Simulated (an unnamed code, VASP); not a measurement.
**WS2 in VASP and in the unnamed code**

The input INCAR:

```
  PREC = Accurate
  ENCUT = 400
  EDIFF = 1E-6
  ISMEAR = 0
  SIGMA = 0.04
  LREAL = False
  LASPH = True
  NELM = 120
  ALGO = Normal
  ISIF = 2
  LWAVE = False
  LCHARG = True
  LDIPOL = True
  IDIPOL = 3
  DIPOL = 0.5 0.5 0.610
  GGA = PS
  IVDW = 13
  LELF = True
  LVHAR = True
  LVACPOTAV = True
  NBANDS = 20
  GGA_COMPAT = False
  NELMDL = -8
```

KPOINTS

```
Automatic mesh
0
Gamma
  12 12 1
```

The input POSCAR:

```
WS2
1.0
    3.1543023927      0.0000000000      0.0000000000
   -1.5771511964      2.7317060033      0.0000000000
    0.0000000000      0.0000000000     25.0152403943
S W
2 1
Direct
    0.3333333333      0.6666666667      0.5449775353
    0.3333333333      0.6666666667      0.6736601234
    0.6666666667      0.3333333333      0.6121115707
```

Input for the unnamed code:

```yaml
crystal:
  lattice:
    - [3.1543023927, 0.0, 0.0]
    - [-1.5771511964, 2.7317060033, 0.0]
    - [0.0, 0.0, 25.0152403943]
  atoms:
    - { symbol: S, position: [0.3333333333, 0.6666666667, 0.5449775353] }
    - { symbol: W, position: [0.6666666667, 0.3333333333, 0.6121115707] }
    - { symbol: S, position: [0.3333333333, 0.6666666667, 0.6736601234] }
basis:
  ecutwfc: 420
kpoints:
  mp_grid: { grid: [12, 12, 1] }
hamiltonian:
  xc: pbesol
  dispersion: d4
  pseudopotentials: { kind: paw, paw: { folder: soft_1 } }
scf:
  occupations: { method: gaussian, width: 0.04 }
  n_extra_bands: 7
  max_iter: 160
output:
  forces: true
  eigenvalues: true
  write_density: true
  write_potential: true
  elf: true
  volumetric_format: npy
efield:
  axis: 3
  dipole_correction: true
```

Alike in both runs: task single point; functional PBEsol; dispersion D4; k mesh 12 × 12 × 1; occupations gaussian, width 0.04 eV; no spin polarisation.

|  | VASP | unnamed code |
| --- | --- | --- |
| version | VASP 6.6.1 | unnamed code |
| potentials or method | VASP PAW PBE potentials, release 64 (S, W_sv), cutoff 400 eV | scalar-relativistic, plane waves, PAW |
| valence electrons in the cell | 26 | 26 |

```tsv
	VASP	unnamed code	unnamed code less VASP
gap on the k mesh at the Fermi level (eV)	1.82	1.82	-0.001
least direct gap on the mesh (eV)	2.01	2.01	-0.003
rms of the force components (eV/Å)	0.938	0.940	+0.0020
```

VASP's potentials were made for PBE, not for PBEsol, and the unnamed code warns of the same on its side. The unnamed code's warnings: xc potential rough in thin density.

Spin-orbit coupling is off throughout.

Run times:

|  | VASP | unnamed code |
| --- | --- | --- |
| wall time | not given | 3.6 s |
| run on | 1 core | 4 threads |
| processor | Intel Xeon 6975P-C (Granite Rapids) | Intel Xeon Platinum 8259CL (Skylake/Cascade Lake) |
| launch command | `mpirun -np 1 vasp_std > vasp.out` | `dft run input.yaml --threads 4 --pin off --max-ram 10240MiB --backend cpu --events-out ev --progress --plain --runs-dir out` |

Each time is that of a single run on a shared host, so it is rough. A run may also have computed things that aren't shown. The unnamed code was a development build.
